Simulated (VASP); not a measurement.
C, 8 atoms in the cell. The cell holds a slab with vacuum, 8 atoms: a = 4.917 Å, b = 4.917 Å, c = 23.680 Å, α = 90.00°, β = 90.00°, γ = 120.00°. 

* Program: VASP 6.6.1
* Task: single point
* Functional: PBEsol
* Dispersion: D3(BJ)
* Potentials or basis: VASP PAW PBE potentials, release 64 (C)
* Cutoff: 520 eV
* k mesh: 12 × 12 × 1
* Occupations: gaussian, width 0.04 eV
* Spin: no spin polarisation
* Dipole correction: yes
* Further INCAR settings: ALGO = Normal; EDIFF = 1e-06; NBANDS = 26; NELMDL = -8

Potentials or basis: VASP PAW PBE potentials, release 64 (C).

Command:

```bash
$ cat potpaw_PBE.64/C/POTCAR > POTCAR
$ mpirun -np 1 vasp_std > vasp.out
```

Hardware: 1 thread of Intel Xeon 8259CL, with other jobs on the host.

Q: Estimate the wall time of this run.

A: Run time: 9.9 min on 1 thread of Intel Xeon 8259CL, with other jobs on the host, peak memory 0.69 GiB. Counts: scf iterations 24, k points 19.
